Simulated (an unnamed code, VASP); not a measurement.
**Two plane-wave programs on TiAl3**

The input INCAR:

```
SYSTEM = TiAl3
ALGO     = All            ! electronic algorithm
EDIFF    = 1E-6           ! SCF threshold, eV
ENCUT    = 550            ! plane-wave cutoff, eV
GGA_COMPAT= .False.      
ISEARCH  = 1            
ISIF     = 2              ! what is computed and relaxed
ISMEAR   = 0              ! smearing method
KPAR     = 4            
LASPH    = .True.         ! aspherical terms in the spheres
LCHARG   = .False.        ! write CHGCAR
LREAL    = .False.        ! projectors in reciprocal space
LWAVE    = .False.        ! write WAVECAR
NBANDS   = 31             ! bands
NELM     = 300            ! most SCF steps
PREC     = Accurate       ! precision mode
SIGMA    = 0.15           ! smearing width, eV
```

File KPOINTS:

```
k-points
0
Gamma
  10 8 8
  0 0 0
```

The input POSCAR:

```
TiAl3
1.0
   -3.9105245017      0.0000000000      0.0000000000
    0.0000000000      3.9105245017      3.9105245017
    0.0000000000      3.9105245017     -3.9105245017
Ti Al
2 6
Direct
    0.0000000000      0.4866002630      0.4866002630
    0.0000000000      0.0133997370      0.0133997370
    0.5000000000      0.7500000000      0.7500000000
    0.5000000000      0.2500000000      0.2500000000
    0.5000000000      0.7500000000      0.2500000000
    0.5000000000      0.2500000000      0.7500000000
    0.0000000000      0.5090227049     -0.0090227049
    0.0000000000     -0.0090227049      0.5090227049
```

Input for the unnamed code:

```yaml
crystal:
  lattice:
    - [-3.9105245017, 0.0, 0.0]
    - [0.0, 3.9105245017, 3.9105245017]
    - [0.0, 3.9105245017, -3.9105245017]
  atoms:
    - { symbol: Ti, position: [0.0, 0.486600263, 0.486600263] }
    - { symbol: Ti, position: [0.0, 0.013399737, 0.013399737] }
    - { symbol: Al, position: [0.5, 0.75, 0.75] }
    - { symbol: Al, position: [0.5, 0.25, 0.25] }
    - { symbol: Al, position: [0.5, 0.75, 0.25] }
    - { symbol: Al, position: [0.5, 0.25, 0.75] }
    - { symbol: Al, position: [0.0, 0.5090227049, -0.0090227049] }
    - { symbol: Al, position: [0.0, -0.0090227049, 0.5090227049] }
basis:
  ecutwfc: 520.0
kpoints:
  mp_grid: { grid: [10, 8, 8] }
hamiltonian:
  xc: lda
  pseudopotentials: { kind: paw, paw: { folder: soft_1 } }
scf:
  occupations: { method: gaussian, width: 0.15 }
output:
  forces: true
  stress: true
  eigenvalues: true
```

Change from the starting cell: mode 4 frozen in at -0.105 Å and mode 18 at +0.000 Å (largest displacements).

Alike in both runs: task single point; functional LDA; k mesh 10 × 8 × 8; occupations gaussian, width 0.15 eV; no spin polarisation.

|  | VASP | unnamed code |
| --- | --- | --- |
| version | VASP 6.6.1 | unnamed code |
| potentials or method | VASP PAW LDA potentials, release 64 (Ti_sv, Al) | scalar-relativistic, plane waves, PAW |
| plane-wave cutoff (eV) | 550 | 520 |
| valence electrons in the cell | 42 | 42 |

```csv
,VASP,unnamed code,unnamed code less VASP
gap on the k mesh at the Fermi level (eV),none,none,-
pressure (GPa),0.5,0.3,-0.20
"traceless stress, the component that is largest in VASP (GPa)",0.61,0.61,+0.003
rms of the force components (eV/Å),0.175,0.174,-0.0008
```

The unnamed code warns that its potentials were made for another functional, while VASP's fit it. LDA's correlation is that of Perdew and Zunger in VASP and of Perdew and Wang (1992) in the unnamed code. Atom by atom the forces differ by 0.001 eV/Å (rms over components). A gap of «none» marks a metal or a gap that the smearing closes.

Run times:

|  | unnamed code | VASP |
| --- | --- | --- |
| wall time | 19 s | not given |
| run on | 4 threads | 4 cores (one MPI rank each) |
| processor | Arm Neoverse N1 | Intel Xeon Platinum 8259CL (Skylake/Cascade Lake) |
| launch command | `dft run input.yaml --threads 4 --pin off --max-ram 8192MiB --backend cpu --events-out ev --progress --plain --runs-dir out` | `mpirun -np 4 vasp_std > vasp.out` |

Each time is that of a single run on a host shared with other jobs, which can slow it. A time includes anything else that the run computed. The unnamed code was a development build. These times show the scale of the cost.
